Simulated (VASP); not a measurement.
# InSbH2 in VASP: single point with PBE+D3(BJ)

Aim: the single point of InSbH2 with PBE+D3(BJ).

Program: VASP 6.6.1. These are calculated values, not measurements. Logs are shortened: lines on timing, memory, paths and dates and some standing lists are left out, and cuts for length are marked.

### Step 1. The cell of the first run

The cell holds a slab with vacuum, 4 atoms: a = 4.645 Å, b = 4.645 Å, c = 18.775 Å, α = 90.00°, β = 90.00°, γ = 120.00°.

### Step 2. Single point, PBE+D3(BJ)

INCAR reads:

```
  PREC = Accurate
  ENCUT = 400
  EDIFF = 1E-6
  ISMEAR = 0
  SIGMA = 0.05
  LREAL = False
  LASPH = True
  NELM = 120
  ALGO = Normal
  ISIF = 2
  LWAVE = False
  LCHARG = False
  LDIPOL = True
  IDIPOL = 3
  DIPOL = 0.5 0.5 0.290
  GGA = PE
  IVDW = 12
  NBANDS = 18
  GGA_COMPAT = False
  NELMDL = -8
```

KPOINTS reads:

```
Automatic mesh
0
Gamma
  6 6 1
```

POSCAR reads:

```
InSbH2
1.0
    4.6453219063      0.0000000000      0.0000000000
   -2.3226609532      4.0229667796      0.0000000000
    0.0000000000      0.0000000000     18.7745581424
In Sb H
1 1 2
Direct
    0.3333333333      0.6666666667      0.2543100139
    0.6666666667      0.3333333333      0.2130542817
    0.1858081463      0.5929044771      0.3464559908
   -0.1858081463      0.4070955229      0.3464559908
```

Potentials or basis: VASP PAW PBE potentials, release 64 (In_d, Sb, H).

The run is started by

```bash
> cat potpaw_PBE.64/In_d/POTCAR potpaw_PBE.64/Sb/POTCAR potpaw_PBE.64/H/POTCAR > POTCAR
> mpirun -np 1 vasp_std > vasp.out
```

OUTCAR:

```text
PREC = Accurate
   ENCUT = 400
   EDIFF = 1E-6
   ISMEAR = 0
   LREAL = False
   LASPH = True
   NELM = 120
   ISIF = 2
   GGA = PE
   IVDW = 12
   NELMDL = -8
 IVDW          = 12

 ion  position               nearest neighbor table
   1  0.333  0.667  0.254-   3 1.83   2 2.79   2 2.79   2 2.79
   2  0.667  0.333  0.213-   1 2.79   1 2.79   1 2.79
   3  0.186  0.593  0.346-   1 1.83
   4  0.814  0.407  0.346-

  LATTYP: Found a hexagonal cell.
 ALAT       =     4.6453219063
 C/A-ratio  =     4.0416054089

  Lattice vectors:

 A1 = (   4.6453219063,   0.0000000000,   0.0000000000)
 A2 = (  -2.3226609532,   4.0229667796,   0.0000000000)
 A3 = (   0.0000000000,   0.0000000000,  18.7745581424)

Analysis of symmetry for initial positions (statically):
=====================================================================
 Subroutine PRICEL returns:
 Original cell was already a primitive cell.

 Routine SETGRP: Setting up the symmetry group for a
 hexagonal supercell.

 Subroutine GETGRP returns: Found  2 space group operations
 (whereof  2 operations were pure point group operations)
 out of a pool of 24 trial point group operations.

The static configuration has the point symmetry C_1h.

Analysis of symmetry for dynamics (positions and initial velocities):
=====================================================================
 Subroutine PRICEL returns:
 Original cell was already a primitive cell.

 Routine SETGRP: Setting up the symmetry group for a
 hexagonal supercell.

 Subroutine GETGRP returns: Found  2 space group operations
 (whereof  2 operations were pure point group operations)
 out of a pool of 24 trial point group operations.

The dynamic configuration has the point symmetry C_1h.

 Subroutine INISYM returns: Found  2 space group operations
 (whereof  2 operations are pure point group operations),
 and found     1 'primitive' translations

----------------------------------------------------------------------------------------

                                     Primitive cell

  volume of cell :     350.8585

  direct lattice vectors                    reciprocal lattice vectors
     4.645321906  0.000000000  0.000000000     0.215270334  0.124286385  0.000000000
    -2.322660953  4.022966780  0.000000000     0.000000000  0.248572771  0.000000000
     0.000000000  0.000000000 18.774558142     0.000000000  0.000000000  0.053263570

  length of vectors
     4.645321906  4.645321906 18.774558142     0.248572771  0.248572771  0.053263570

  position of ions in fractional coordinates (direct lattice)
     0.333333333  0.666666667  0.254310014
     0.666666667  0.333333333  0.213054282
     0.185808146  0.592904477  0.346455991
     0.814191854  0.407095523  0.346455991

  ion indices of the primitive-cell ions
   primitive index   ion index
                 1           1
                 2           2
                 3           3
                 4           4

----------------------------------------------------------------------------------------

 KPOINTS: Automatic mesh

Automatic generation of k-mesh.
 Grid dimensions read from file:
 generate k-points for:    6    6    1

 Generating k-lattice:

  Cartesian coordinates                     Fractional coordinates (reciprocal lattice)
     0.035878389  0.020714398  0.000000000     0.166666667  0.000000000  0.000000000
     0.000000000  0.041428795  0.000000000     0.000000000  0.166666667  0.000000000
     0.000000000  0.000000000  0.053263570     0.000000000  0.000000000  1.000000000

  Length of vectors
     0.041428795  0.041428795  0.053263570

  Shift w.r.t. Gamma in fractional coordinates (k-lattice)
     0.000000000  0.000000000  0.000000000

 Subroutine IBZKPT returns following result:
 ===========================================

 Found     13 irreducible k-points:

 Following reciprocal coordinates:
            Coordinates               Weight
  0.000000  0.000000  0.000000      1.000000
  0.166667  0.000000  0.000000      2.000000
  0.000000  0.166667  0.000000      4.000000
  0.333333 -0.000000  0.000000      2.000000
  0.000000  0.333333  0.000000      4.000000
  0.500000  0.000000  0.000000      1.000000
  0.000000  0.500000  0.000000      2.000000
  0.166667  0.166667  0.000000      4.000000
 -0.166667  0.333333  0.000000      2.000000
  0.333333  0.166667  0.000000      4.000000
 -0.166667  0.500000  0.000000      4.000000
  0.500000  0.333333  0.000000      4.000000
  0.333333  0.333333  0.000000      2.000000
   k-points           NKPTS =     13   k-points in BZ     NKDIM =     13   number of bands    NBANDS=     18
   number of dos      NEDOS =    301   number of ions     NIONS =      4
   total plane-waves  NPLWV = 113400
   dimension x,y,z NGX =    30 NGY =   30 NGZ =  126
   dimension x,y,z NGXF=    60 NGYF=   60 NGZF=  252
   ions per type =               1   1   2
   NGX,Y,Z   is equivalent  to a cutoff of  10.74, 10.74, 11.16 a.u.
   NGXF,Y,Z  is equivalent  to a cutoff of  21.47, 21.47, 22.31 a.u.
 SYSTEM =  unknown system
   PREC   = accura    normal or accurate (medium, high low for compatibility)
   ISTART =      0    job   : 0-new  1-cont  2-samecut
   ICHARG =      2    charge: 1-file 2-atom 10-const
   ISPIN  =      1    spin polarized calculation?
   LNONCOLLINEAR =      F non collinear calculations
   LSORBIT =      F    spin-orbit coupling
   LASPH  =      T    aspherical Exc in radial PAW
   ENCUT  =  400.0 eV  29.40 Ry    5.42 a.u.   7.58  7.58 30.62*2*pi/ulx,y,z
   NELM   =    120;   NELMIN=  2; NELMDL= -8     # of ELM steps
   EDIFF  = 0.1E-05   stopping-criterion for ELM
   LREAL  =      F    real-space projection
   EDIFFG = 0.1E-04   stopping-criterion for IOM
   NSW    =      0    number of steps for IOM
   IBRION =     -1    ionic relax: 0-MD 1-quasi-New 2-CG
   NFREE  =      0    steps in history (QN), initial steepest desc. (CG)
   ISIF   =      2    stress and relaxation
   ISYM   =      2    0-nonsym 1-usesym 2-fastsym
   POTIM  = 0.5000    time-step for ionic-motion
   TEBEG  =    0.0;   TEEND  =   0.0 temperature during run
   PSTRESS=    0.0 pullay stress
   NELECT =      20.0000    total number of electrons
   NUPDOWN=      -1.0000    fix difference up-down
   EMIN   =  10.00;   EMAX   =-10.00  energy-range for DOS
   EFERMI =   0.00;   METHOD = LEGACY
   ISMEAR =     0;   SIGMA  =   0.05  broadening in eV -4-tet -1-fermi 0-gaus
   EFERMI_NEDOS =   21; number of points for ismear=-14 and -15
   IALGO  =     38    algorithm
   IMIX   =      4    mixing-type and parameters
     AMIX     =   0.40;   BMIX     =  1.00
     AMIX_MAG =   1.60;   BMIX_MAG =  1.00
  volume/ion in A,a.u.               =      87.71       591.93
  Fermi-wavevector in a.u.,A,eV,Ry     =   0.630049  1.190620  5.400988  0.396961
  Thomas-Fermi vector in A             =   1.692548
   LORBIT       =      0    0 simple, 1 ext, 2 COOP (PROOUT), +10 PAW based schemes
   GGA     = PE    functional components
   LHFCALC =     F    Hartree Fock is set to
   AEXX    =    0.0000 exact exchange contribution
   IVDW    =    12    specifies the selected vdW correction
   LEPSILON=     F    determine dielectric tensor
   LRPA    =     F    only Hartree local field effects (RPA)
 non-spin polarized calculation
 Gauss-broadening in eV      SIGMA  =   0.05
  energy-cutoff  :      400.00
  volume of cell :      350.86
 maximum number of plane-waves:      6407
   NGX = 15   NGY = 15   NGZ = 61

 number of electron      20.0000006 magnetization

 dipolmoment           0.000000      0.000000      0.052285 electrons x Angstroem

 Free energy of the ion-electron system (eV)
  ---------------------------------------------------
  ext. energy  EPLUGINS =         0.00000000
  ---------------------------------------------------
  free energy    TOTEN  =       -10.55558469 eV

  energy without entropy =      -10.55469209  energy(sigma->0) =      -10.55513839

 E-fermi :  -2.9318     XC(G=0):  -2.6362

 val. band max:       -3.0020045280   @ k =   0.0000   0.1667   0.0000
 cond. band min:      -2.8884939190   @ k =   0.0000   0.0000   0.0000
 fundamental gap:      0.1135106090
 Fermi energy:        -2.9318204994

 k-point     1 :       0.0000    0.0000    0.0000
  band No.  band energies     occupation
      1     -17.2841      2.00000
      2     -17.2626      2.00000
      3     -17.2586      2.00000
      4     -17.1550      2.00000
      5     -17.1284      2.00000
      6     -12.7197      2.00000
[... 10 lines left out ...]
     17       2.5595      0.00000
     18       3.2734      0.00000

 k-point     2 :       0.1667    0.0000    0.0000
  band No.  band energies     occupation
      1     -17.2877      2.00000
      2     -17.2614      2.00000
      3     -17.2550      2.00000
      4     -17.1537      2.00000
      5     -17.1292      2.00000
      6     -12.5116      2.00000
[... 10 lines left out ...]
     17       2.9053      0.00000
     18       3.2823      0.00000

 k-point     3 :       0.0000    0.1667    0.0000
  band No.  band energies     occupation
      1     -17.2920      2.00000
      2     -17.2600      2.00000
      3     -17.2503      2.00000
      4     -17.1536      2.00000
      5     -17.1308      2.00000
      6     -12.5197      2.00000
[... 10 lines left out ...]
     17       2.8430      0.00000
     18       3.0841      0.00000

 k-point     4 :       0.3333   -0.0000    0.0000
  band No.  band energies     occupation
      1     -17.2986      2.00000
      2     -17.2639      2.00000
      3     -17.2397      2.00000
      4     -17.1505      2.00000
      5     -17.1307      2.00000
      6     -11.9639      2.00000
[... 10 lines left out ...]
     17       3.0225      0.00000
     18       3.7815      0.00000

 k-point     5 :       0.0000    0.3333    0.0000
  band No.  band energies     occupation
      1     -17.3072      2.00000
      2     -17.2545      2.00000
      3     -17.2347      2.00000
      4     -17.1516      2.00000
      5     -17.1347      2.00000
      6     -12.0044      2.00000
[... 10 lines left out ...]
     17       3.2457      0.00000
     18       3.6975      0.00000

 k-point     6 :       0.5000    0.0000    0.0000
  band No.  band energies     occupation
      1     -17.3051      2.00000
      2     -17.2646      2.00000
      3     -17.2321      2.00000
      4     -17.1486      2.00000
      5     -17.1314      2.00000
      6     -11.5462      2.00000
[... 10 lines left out ...]
     17       3.8482      0.00000
     18       4.2457      0.00000

 k-point     7 :       0.0000    0.5000    0.0000
  band No.  band energies     occupation
      1     -17.3147      2.00000
      2     -17.2521      2.00000
      3     -17.2268      2.00000
      4     -17.1511      2.00000
      5     -17.1359      2.00000
      6     -11.6318      2.00000
[... 10 lines left out ...]
     17       3.6833      0.00000
     18       4.2481      0.00000

 k-point     8 :       0.1667    0.1667    0.0000
  band No.  band energies     occupation
      1     -17.2979      2.00000
      2     -17.2598      2.00000
      3     -17.2429      2.00000
      4     -17.1519      2.00000
      5     -17.1316      2.00000
      6     -12.1386      2.00000
[... 10 lines left out ...]
     17       2.9616      0.00000
     18       3.4652      0.00000

 k-point     9 :      -0.1667    0.3333    0.0000
  band No.  band energies     occupation
      1     -17.3026      2.00000
      2     -17.2582      2.00000
      3     -17.2360      2.00000
      4     -17.1511      2.00000
      5     -17.1357      2.00000
      6     -12.1615      2.00000
[... 10 lines left out ...]
     17       3.0956      0.00000
     18       3.6790      0.00000

 k-point    10 :       0.3333    0.1667    0.0000
  band No.  band energies     occupation
      1     -17.3037      2.00000
      2     -17.2626      2.00000
      3     -17.2331      2.00000
      4     -17.1492      2.00000
      5     -17.1330      2.00000
      6     -11.5873      2.00000
[... 10 lines left out ...]
     17       3.7174      0.00000
     18       4.3998      0.00000

 k-point    11 :      -0.1667    0.5000    0.0000
  band No.  band energies     occupation
      1     -17.3106      2.00000
      2     -17.2553      2.00000
      3     -17.2274      2.00000
      4     -17.1496      2.00000
      5     -17.1379      2.00000
      6     -11.6490      2.00000
[... 10 lines left out ...]
     17       3.7178      0.00000
     18       4.1257      0.00000

 k-point    12 :       0.5000    0.3333    0.0000
  band No.  band energies     occupation
      1     -17.3091      2.00000
      2     -17.2557      2.00000
      3     -17.2305      2.00000
      4     -17.1504      2.00000
      5     -17.1353      2.00000
      6     -11.6288      2.00000
[... 10 lines left out ...]
     17       3.6485      0.00000
     18       4.2157      0.00000

 k-point    13 :       0.3333    0.3333    0.0000
  band No.  band energies     occupation
      1     -17.3074      2.00000
      2     -17.2585      2.00000
      3     -17.2286      2.00000
      4     -17.1486      2.00000
      5     -17.1372      2.00000
      6     -11.3918      2.00000
[... 10 lines left out ...]
     17       4.1453      0.00000
     18       4.2977      0.00000

------------------------ aborting loop because EDIFF is reached ----------------------------------------

 vacuum level on the upper side and lower side of the slab       (xc-potential included)         0.192        -0.255

 Edisp (eV)   -0.40229

 E8    (eV) :    -0.1844

  FORCE on cell =-STRESS in cart. coord.  units (eV):
  Direction    XX          YY          ZZ          XY          YZ          ZX
  --------------------------------------------------------------------------------------
  -------------------------------------------------------------------------------------
  Total       0.13360     0.42181    -1.72711    -0.24960     0.52462     0.90867
  in kB       0.61006     1.92615    -7.88678    -1.13977     2.39565     4.14939
  external pressure =       -1.78 kB  Pullay stress =        0.00 kB

 VOLUME and BASIS-vectors are now :
 -----------------------------------------------------------------------------
  energy-cutoff  :      400.00
  volume of cell :      350.86
      direct lattice vectors                 reciprocal lattice vectors
     4.645321906  0.000000000  0.000000000     0.215270334  0.124286385  0.000000000
    -2.322660953  4.022966780  0.000000000     0.000000000  0.248572771  0.000000000
     0.000000000  0.000000000 18.774558142     0.000000000  0.000000000  0.053263570

 POSITION                                       TOTAL-FORCE (eV/Angst)
 -----------------------------------------------------------------------------------
     -0.00000      2.68198      4.77456         0.362555      0.209321      0.459402
      2.32266      1.34099      4.00000        -0.613458     -0.354180      0.328841
     -0.51398      2.38524      6.50456        -0.640605     -0.369853      0.653755
      2.83664      1.63773      6.50456         0.891507      0.514712     -1.441997
 -----------------------------------------------------------------------------------
    total drift:                               -0.000094     -0.000118     -0.000239

  FREE ENERGIE OF THE ION-ELECTRON SYSTEM (eV)
  ---------------------------------------------------
  free  energy   TOTEN  =       -10.9578789505 eV

  energy  without entropy=      -10.9569863572  energy(sigma->0) =      -10.95743265

 vacuum level on the upper side and lower side of the slab         2.220         1.714
```

Wall time 67 s (1 thread of Intel Xeon 6975P-C (Granite Rapids), shared host); peak memory 0.34 GiB.

Results:

```
Free energy                : -10.9579 eV
Largest force              : 1.772 eV/Å
Band gap on the k mesh     : 0.11 eV, indirect (least direct gap 0.37 eV)
Dispersion energy per atom : -0.101 eV
```

Forces in eV/Å, atoms in the order of the input:
```
In   0.363  0.209  0.459
Sb  -0.613 -0.354  0.329
H   -0.641 -0.370  0.654
H    0.892  0.515 -1.442
```

Caveat: spin-orbit coupling is left out, which moves the levels of the heavy elements.
